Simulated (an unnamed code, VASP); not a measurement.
# Two plane-wave programs on RbZrO2

The input INCAR:

```
  ALGO = Normal
  EDIFF = 1E-6
  EDIFFG = -0.01
  ENCUT = 600
  GGA = PE
  IBRION = 2
  ISIF = 3
  ISMEAR = 0
  LASPH = True
  LCHARG = False
  LREAL = False
  LWAVE = False
  NELM = 100
  NSW = 100
  PREC = Accurate
  SIGMA = 0.1
```

The input KPOINTS:

```
k-points
0
Gamma
  18 18 8
```

Contents of POSCAR:

```
RbZrO2
1.0
    3.2670514005      0.0000000000      0.0000000000
   -1.6335257003      2.8293495083      0.0000000000
    0.0000000000      0.0000000000      6.7900484984
Rb Zr O
1 1 2
Direct
    0.0000000000      0.0000000000      0.5000000000
    0.0000000000      0.0000000000      0.0000000000
    0.3333333333      0.6666666667      0.1786063181
    0.6666666667      0.3333333333      0.8213936819
```

Input for the unnamed code:

```yaml
crystal:
  lattice:
    - [3.2670514005, 0.0, 0.0]
    - [-1.6335257003, 2.8293495083, 0.0]
    - [0.0, 0.0, 6.7900484984]
  atoms:
    - { symbol: Rb, position: [0.0, 0.0, 0.5] }
    - { symbol: Zr, position: [0.0, 0.0, 0.0] }
    - { symbol: O, position: [0.3333333333, 0.6666666667, 0.1786063181] }
    - { symbol: O, position: [0.6666666667, 0.3333333333, 0.8213936819] }
basis:
  ecutwfc: 420
kpoints:
  mp_grid: { grid: [18, 18, 8] }
hamiltonian:
  xc: pbe
scf:
  occupations: { method: gaussian, width: 0.1 }
output:
  forces: true
  stress: true
  eigenvalues: true
relax:
  adjacent_minimum: "off"
  f_tol: 0.01
  max_steps: 80
  cell: { stress_tol: 0.05 }
```

Alike in both runs: task relaxation of cell and atoms; functional PBE; k mesh 18 × 18 × 8; occupations gaussian, width 0.1 eV; no spin polarisation.

```csv
,VASP,unnamed code
version,VASP 6.6.1,unnamed code
potentials or method,"VASP PAW PBE potentials, release 64 (Rb_sv, Zr_sv, O)","scalar-relativistic, plane waves, PAW"
plane-wave cutoff (eV),600,420
valence electrons in the cell,33,33
```

|  | VASP | unnamed code | unnamed code less VASP |
| --- | --- | --- | --- |
| gap on the k mesh at the Fermi level, each at its own relaxed structure (eV) | none | none | - |
| relaxed volume (Å³/atom) | 15.69 | 15.66 | -0.025 |
| relaxed length of the cell vector where the two differ most in proportion (Å) | 6.799 | 6.792 | -0.0071 |

A gap of «none» marks a metal or a gap that the smearing closes.

How long it took:

|  | unnamed code | VASP |
| --- | --- | --- |
| wall time | 74 s | not given |
| run on | 1 thread | 1 core |
| processor | Arm Neoverse V2 | Intel Xeon 6975P-C (Granite Rapids) |
| launch command | `dft run input.yaml --threads 1 --pin off --max-ram 2048MiB --backend cpu --events-out ev --progress --plain --runs-dir out` | `mpirun -np 1 vasp_std > vasp.out` |

Each time is that of a single run on a shared host, so it is rough. The unnamed code's time covers its whole relaxation, of 5 steps. The unnamed code was a development build. These times show the scale of the cost.
